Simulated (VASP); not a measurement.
# TiO2 (P1) in VASP: a series of runs

TiO2 is run at these levels: LDA, LDA+U; tasks: single point, relaxation of cell and atoms.

Program: VASP 6.6.1. These are calculated values, not measurements. Logs are shortened: lines on timing, memory, paths and dates and some standing lists are left out, and cuts for length are marked.

**1. The cell of the first run**

The typed cell holds 9 atoms: a = 2.968 Å, b = 4.708 Å, c = 7.241 Å, α = 88.08°, β = 78.18°, γ = 90.00°.

**2. Single point, LDA**

INCAR

```
PREC     = Accurate       # precision mode
ENCUT    = 600            # plane-wave cutoff, eV
EDIFF    = 1E-6           # SCF threshold, eV
ISMEAR   = -1             # smearing method
SIGMA    = 0.05           # smearing width, eV
LREAL    = F              # projectors in reciprocal space
LASPH    = T              # aspherical terms in the spheres
NELM     = 120            # most SCF steps
ALGO     = Normal         # electronic algorithm
ISIF     = 2              # what is computed and relaxed
LWAVE    = F              # write WAVECAR
LCHARG   = F              # write CHGCAR
NBANDS   = 46             # bands
GGA_COMPAT= F
```

KPOINTS

```
regular mesh
0
Gamma
  9 6 4
```

POSCAR

```
TiO2
1.0
    2.9682645463      0.0000000000      0.0000000000
    0.0002080834      4.7076067549      0.0000000000
    1.4835696211      0.2423534620      7.0834647979
Ti O
3 6
Direct
    0.0033718700      0.0003888100      0.0007031900
    0.3446402100      0.4802596500      0.3169598700
    0.6617081400      0.5204743600      0.6844963600
    0.4400381600      0.1854376900      0.1285388000
    0.7779263400      0.2977287500      0.4518780700
    0.1012362400      0.3089534200      0.8062432200
    0.9064972100      0.6918369900      0.1951715700
    0.2294071500      0.7030072800      0.5495147300
    0.5680256700      0.8153000600      0.8728271800
```

Potentials or basis: VASP PAW LDA potentials, release 64 (Ti_sv, O).

Launch:

```console
$ cat potpaw_LDA.64/Ti_sv/POTCAR potpaw_LDA.64/O/POTCAR > POTCAR
$ mpirun -np 1 vasp_std > vasp.out
```

OUTCAR:

```text
PREC = Accurate
   ENCUT = 600
   EDIFF = 1E-6
   ISMEAR = -1
   LREAL = F
   LASPH = T
   NELM = 120
   ISIF = 2

 ion  position               nearest neighbor table
   1  0.003  0.000  0.001-   9 1.96   4 1.96   4 1.96   9 1.96   7 1.97   6 1.97
   2  0.345  0.480  0.317-   5 1.95   5 1.95   4 1.96   7 1.97   7 1.97   8 1.98
   3  0.662  0.520  0.684-   8 1.95   8 1.95   9 1.96   6 1.97   6 1.97   5 1.98
   4  0.440  0.185  0.129-   1 1.96   2 1.96   1 1.96
   5  0.778  0.298  0.452-   2 1.95   2 1.95   3 1.98
   6  0.101  0.309  0.806-   1 1.97   3 1.97   3 1.97
   7  0.906  0.692  0.195-   2 1.97   1 1.97   2 1.97
   8  0.229  0.703  0.550-   3 1.95   3 1.95   2 1.98
   9  0.568  0.815  0.873-   1 1.96   3 1.96   1 1.96

  LATTYP: Found a triclinic cell.
 ALAT       =     7.2412145089
 B/A-ratio  =     0.4099125282
 C/A-ratio  =     0.6501128718
 COS(alpha) =     0.0000442015
 COS(beta)  =     0.0334776766
 COS(gamma) =     0.2048785627

  Lattice vectors:

 A1 = (   1.4835696211,   0.2423534620,   7.0834647979)
 A2 = (   2.9682645463,   0.0000000000,   0.0000000000)
 A3 = (   0.0002080834,   4.7076067549,   0.0000000000)

Analysis of symmetry for initial positions (statically):
=====================================================================
 Subroutine PRICEL returns:
 Original cell was already a primitive cell.

 Routine SETGRP: Setting up the symmetry group for a
 triclinic supercell.

 Subroutine GETGRP returns: Found  1 space group operations
 (whereof  1 operations were pure point group operations)
 out of a pool of  2 trial point group operations.

The static configuration has the point symmetry C_1 .

Analysis of symmetry for dynamics (positions and initial velocities):
=====================================================================
 Subroutine PRICEL returns:
 Original cell was already a primitive cell.

 Routine SETGRP: Setting up the symmetry group for a
 triclinic supercell.

 Subroutine GETGRP returns: Found  1 space group operations
 (whereof  1 operations were pure point group operations)
 out of a pool of  2 trial point group operations.

The dynamic configuration has the point symmetry C_1 .

[... 112 lines left out ...]
   EDIFF  = 0.1E-05   stopping-criterion for ELM
   LREAL  =      F    real-space projection
   EDIFFG = 0.1E-04   stopping-criterion for IOM
   NSW    =      0    number of steps for IOM
   IBRION =     -1    ionic relax: 0-MD 1-quasi-New 2-CG
   NFREE  =      0    steps in history (QN), initial steepest desc. (CG)
   ISIF   =      2    stress and relaxation
   ISYM   =      2    0-nonsym 1-usesym 2-fastsym
   POTIM  = 0.5000    time-step for ionic-motion
   TEBEG  =    0.0;   TEEND  =   0.0 temperature during run
   PSTRESS=    0.0 pullay stress
   NELECT =      72.0000    total number of electrons
   NUPDOWN=      -1.0000    fix difference up-down
   EMIN   =  10.00;   EMAX   =-10.00  energy-range for DOS
   EFERMI =   0.00;   METHOD = LEGACY
   ISMEAR =    -1;   SIGMA  =   0.05  broadening in eV -4-tet -1-fermi 0-gaus
   EFERMI_NEDOS =   21; number of points for ismear=-14 and -15
   IALGO  =     38    algorithm
   IMIX   =      4    mixing-type and parameters
     AMIX     =   0.40;   BMIX     =  1.00
     AMIX_MAG =   1.60;   BMIX_MAG =  1.00
  volume/ion in A,a.u.               =      11.00        74.22
  Fermi-wavevector in a.u.,A,eV,Ry     =   1.472322  2.782285 29.493788  2.167732
  Thomas-Fermi vector in A             =   2.587351
   LORBIT       =      0    0 simple, 1 ext, 2 COOP (PROOUT), +10 PAW based schemes
   GGA     = CA    functional components
   LHFCALC =     F    Hartree Fock is set to
   AEXX    =    0.0000 exact exchange contribution
   IVDW    =     0    specifies the selected vdW correction
   LEPSILON=     F    determine dielectric tensor
   LRPA    =     F    only Hartree local field effects (RPA)
 non-spin polarized calculation
  energy-cutoff  :      600.00
  volume of cell :       98.98
 maximum number of plane-waves:      3328
   NGX = 11   NGY = 19   NGZ = 29

 number of electron      71.9999996 magnetization

 Free energy of the ion-electron system (eV)
  ---------------------------------------------------
  ext. energy  EPLUGINS =         0.00000000
  ---------------------------------------------------
  free energy    TOTEN  =       -87.75808012 eV

  energy without entropy =      -87.75808012  energy(sigma->0) =      -87.75808012

 E-fermi :   4.6244     XC(G=0): -11.5853

 val. band max:        3.5900644860   @ k =   0.0000   0.0000   0.2500
 cond. band min:       5.7500581295   @ k =   0.0000   0.0000   0.0000
 fundamental gap:      2.1599936435
 Fermi energy:         4.6244122435

 k-point     1 :       0.0000    0.0000    0.0000
  band No.  band energies     occupation
      1     -52.4050      2.00000
      2     -52.2732      2.00000
      3     -52.2371      2.00000
      4     -29.1006      2.00000
      5     -29.0868      2.00000
      6     -29.0189      2.00000
[... 1165 lines left out ...]
     45       7.6975      0.00000
     46       9.4282      0.00000

 [... further k-points ...]

------------------------ aborting loop because EDIFF is reached ----------------------------------------

  FORCE on cell =-STRESS in cart. coord.  units (eV):
  Direction    XX          YY          ZZ          XY          YZ          ZX
  --------------------------------------------------------------------------------------
  -------------------------------------------------------------------------------------
  Total       -5.8374103     -3.9774275     -4.7215404     -0.0106634     -0.1549878      0.0046039
  in kB      -94.4892230    -64.3819812    -76.4268173     -0.1726060     -2.5087626      0.0745221
  external PRESSURE =     -78.4326738 kB  Pullay stress =       0.0000000 kB

 VOLUME and BASIS-vectors are now :
 -----------------------------------------------------------------------------
  energy-cutoff  :      600.00
  volume of cell :       98.98
      direct lattice vectors                 reciprocal lattice vectors
     2.968264546  0.000000000  0.000000000     0.336897195 -0.000014891 -0.070559655
     0.000208083  4.707606755  0.000000000     0.000000000  0.212422161 -0.007267806
     1.483569621  0.242353462  7.083464798     0.000000000  0.000000000  0.141173850

 POSITION                                       TOTAL-FORCE (eV/Angst)
 -----------------------------------------------------------------------------------
      0.01105      0.00200      0.00498        -0.000729     -0.001692      0.002133
      1.49332      2.33769      2.24517         0.003148     -0.021635      0.178223
      2.97973      2.61608      4.84861         0.000998      0.024959     -0.181980
      1.49688      0.90412      0.91050        -0.000948     -0.059905     -0.060092
      2.97955      1.51110      3.20086         0.007804      0.409077     -0.075700
      1.49668      1.64983      5.71100        -0.002507      0.043548     -0.029803
      2.98042      3.30420      1.38249         0.000477     -0.045036      0.029520
      1.49633      3.44266      3.89247        -0.003988     -0.410158      0.076708
      2.98112      4.04964      6.18264        -0.004254      0.060841      0.060991
 -----------------------------------------------------------------------------------
    total drift:                                0.000387     -0.000015     -0.000129

  FREE ENERGIE OF THE ION-ELECTRON SYSTEM (eV)
  ---------------------------------------------------
  free  energy   TOTEN  =       -87.7580801249 eV

  energy  without entropy=      -87.7580801248  energy(sigma->0) =      -87.75808012
```

OSZICAR:

```text
N       E                     dE             d eps       ncg     rms          rms(c)
DAV:   1     0.112323454977E+04    0.11232E+04   -0.39506E+04 10120   0.202E+03
DAV:   2     0.101385899524E+03   -0.10218E+04   -0.97614E+03 10434   0.594E+02
DAV:   3    -0.990890024446E+02   -0.20047E+03   -0.19488E+03 13398   0.229E+02
DAV:   4    -0.112320206196E+03   -0.13231E+02   -0.13200E+02 14792   0.630E+01
DAV:   5    -0.112915120628E+03   -0.59491E+00   -0.59462E+00 14872   0.109E+01    0.377E+01
DAV:   6    -0.891765694718E+02    0.23739E+02   -0.15958E+02 13882   0.947E+01    0.155E+01
DAV:   7    -0.882976583033E+02    0.87891E+00   -0.30746E+01 13400   0.357E+01    0.105E+01
DAV:   8    -0.880588375719E+02    0.23882E+00   -0.71299E+00 12348   0.209E+01    0.527E+00
DAV:   9    -0.877501350109E+02    0.30870E+00   -0.20134E+00 13908   0.103E+01    0.130E+00
DAV:  10    -0.877642567874E+02   -0.14122E-01   -0.16445E-01 12488   0.272E+00    0.629E-01
DAV:  11    -0.877582812074E+02    0.59756E-02   -0.24645E-02 12154   0.101E+00    0.214E-01
DAV:  12    -0.877582245568E+02    0.56651E-04   -0.38242E-03 11868   0.469E-01    0.108E-01
DAV:  13    -0.877581482102E+02    0.76347E-04   -0.30206E-04 16262   0.128E-01    0.796E-02
DAV:  14    -0.877580831264E+02    0.65084E-04   -0.27549E-04 13708   0.107E-01    0.170E-02
DAV:  15    -0.877580807007E+02    0.24257E-05   -0.30912E-05 13316   0.407E-02    0.126E-02
DAV:  16    -0.877580803055E+02    0.39527E-06   -0.15298E-05 12932   0.304E-02    0.621E-03
DAV:  17    -0.877580801249E+02    0.18056E-06   -0.17753E-06  7578   0.958E-03
   1 F= -.87758080E+02 E0= -.87758080E+02  d E =-.619916E-10
```

stdout:

```text
POSCAR found type information on POSCAR TiO
 POSCAR found :  2 types and       9 ions
 scaLAPACK will be used
 LDA part: xc-table for (Slater(with rela. corr.)+CA(PZ))
 , standard interpolation
 POSCAR, INCAR and KPOINTS ok, starting setup
 FFT: planning ... GRIDC
 FFT: planning ... GRID_SOFT
 FFT: planning ... GRID
 WAVECAR not read
 entering main loop
```

Wall time 17 min (1 thread of Oxide Virtual Turin-like, shared host); peak memory 0.47 GiB.

What came out:

```yaml
Free_energy: -87.7581 eV
Pressure: -7.8 GPa
Largest_force: 0.417 eV/Å
Band_gap_on_the_k_mesh: 2.16 eV (least direct gap 2.22 eV)
```

Forces on the atoms (eV/Å):
```
Ti  -0.001 -0.002  0.002
Ti   0.003 -0.022  0.178
Ti   0.001  0.025 -0.182
O   -0.001 -0.060 -0.060
O    0.008  0.409 -0.076
O   -0.003  0.044 -0.030
O    0.000 -0.045  0.030
O   -0.004 -0.410  0.077
O   -0.004  0.061  0.061
```

Stress tensor (GPa, compression positive):
```
-9.45 -0.02  0.01
-0.02 -6.44 -0.25
 0.01 -0.25 -7.64
```

Levels at points of the mesh, in eV from the valence-band top:
```tsv
k point	band 33	band 34	band 35	band 36	band 37	band 38	band 39	band 40
(0.00, 0.00, 0.00)	-0.46	-0.37	-0.29	-0.06	2.16	2.57	2.69	2.84
(0.00, 0.50, 0.00)	-1.14	-0.94	-0.87	-0.77	2.24	2.61	2.69	2.90
(0.00, 0.00, 0.50)	-0.91	-0.85	-0.29	-0.15	2.30	2.56	2.73	2.88
(0.00, 0.50, 0.50)	-0.93	-0.74	-0.71	-0.28	2.23	2.48	2.58	2.80
```

Caveat: the cell stands under tension.

**3. Relaxation of cell and atoms, LDA+U**

INCAR

```
SYSTEM = TiO2
ALGO = Normal ; EDIFF = 1E-7
EDIFFG = -0.01 ; ENCUT = 600
GGA_COMPAT = .False. ; IBRION = 2
ISIF = 3 ; ISMEAR = -1
KPAR = 4 ; LASPH = .True.
LCHARG = .False. ; LDAU = .True.
LDAUJ = 0 0 ; LDAUL = 2 -1
LDAUPRINT = 1 ; LDAUTYPE = 2
LDAUU = 3 0 ; LMAXMIX = 4
LREAL = .False. ; LWAVE = .False.
NELM = 200 ; NELMIN = 4
NSW = 60 ; PREC = Accurate
SIGMA = 0.05
```

KPOINTS

```
k-points
0
Gamma
  7 5 3
  0 0 0
```

POSCAR is that of step 2.

Potentials or basis: VASP PAW LDA potentials, release 64 (Ti_sv, O).

Launch:

```console
$ cat potpaw_LDA.64/Ti_sv/POTCAR potpaw_LDA.64/O/POTCAR > POTCAR
$ mpirun -np 4 vasp_std > vasp.out
```

It took 18 min on 4 MPI ranks of Oxide Virtual Turin-like, shared host; peak memory 0.32 GiB.

The run converged. Its results:

```yaml
Free_energy: -81.5871 eV
Relaxed_volume: 10.85 Å³/atom
Relaxed_cell: a = 2.966 Å, b = 4.659 Å, c = 7.225 Å, α = 88.10°, β = 78.15°, γ = 90.00°
Space_group_after_relaxing_to_0.1_Å: C2/m (No. 12)
Energy_gained_by_relaxing: 1.1 meV/atom
Ionic_steps: 20
Pressure_after_relaxing: 0.0 GPa
Largest_force_after_relaxing: 0.008 eV/Å
Band_gap_on_the_k_mesh: 2.62 eV (least direct gap 2.64 eV)
```

Forces in eV/Å, atoms in the order of the input:
```
Ti   0.002  0.000  0.000
Ti   0.001  0.007  0.002
Ti   0.001 -0.007 -0.003
O    0.000  0.004  0.000
O    0.000  0.003 -0.005
O   -0.001 -0.004  0.003
O   -0.001  0.004 -0.003
O    0.000 -0.003  0.005
O   -0.001 -0.004  0.000
```

Step by step:
```tsv
step	energy change (eV)	largest force (eV/Å)	pressure (GPa)	volume (Å³)
1	0.0000	0.1087	-2.38	98.98
2	0.0075	0.3632	3.50	96.66
3	-0.0078	0.0857	0.00	98.00
4	-0.0091	0.0708	-0.03	97.88
5	-0.0092	0.0978	-0.03	97.84
6	-0.0094	0.0615	0.01	97.75
7	-0.0095	0.0384	0.02	97.78
8	-0.0098	0.0134	-0.04	97.77
9	-0.0098	0.0296	-0.09	97.75
10	-0.0099	0.0208	0.08	97.65
11	-0.0099	0.0210	0.08	97.66
12	-0.0100	0.0147	-0.08	97.70
13	-0.0100	0.0122	-0.06	97.69
14	-0.0100	0.0127	0.00	97.66
15	-0.0100	0.0150	0.03	97.65
16	-0.0101	0.0121	0.00	97.66
17	-0.0101	0.0154	-0.01	97.66
18	-0.0101	0.0103	-0.01	97.66
19	-0.0101	0.0131	-0.01	97.66
20	-0.0101	0.0076	0.00	97.65
```

Final structure:
```xyz
9
Lattice="2.9658 0.0000 0.0002 0.0001 4.6591 0.0000 1.4827 0.2399 7.0670" Properties=species:S:1:pos:R:3 pbc="T T T"
Ti    0.0116    0.0019    0.0050
Ti    1.4948    2.3168    2.2434
Ti    2.9775    2.5858    4.8337
O     1.4948    0.9006    0.9028
O     2.9777    1.4863    3.1953
O     1.4947    1.6304    5.6918
O     2.9779    3.2723    1.3853
O     1.4947    3.4164    3.8817
O     2.9777    4.0022    6.1742
```

Levels at points of the mesh, in eV from the valence-band top:
```tsv
k point	band 32	band 33	band 34	band 35	band 36	band 37	band 38	band 39	band 40	band 41
(0.00, 0.00, 0.00)	-0.90	-0.48	-0.37	-0.26	-0.02	2.62	3.03	3.11	3.22	3.49
```

Eigenvalues of the final occupation matrices:
```csv
site,spin,trace,eigenvalues
site 1 d,1,0.83,0.09 0.11 0.11 0.26 0.27
site 1 d,2,0.83,0.09 0.11 0.11 0.26 0.27
site 2 d,1,0.85,0.10 0.10 0.11 0.26 0.27
site 2 d,2,0.85,0.10 0.10 0.11 0.26 0.27
site 3 d,1,0.85,0.10 0.10 0.11 0.26 0.27
site 3 d,2,0.85,0.10 0.10 0.11 0.26 0.27
```

A k mesh can miss the band edges.
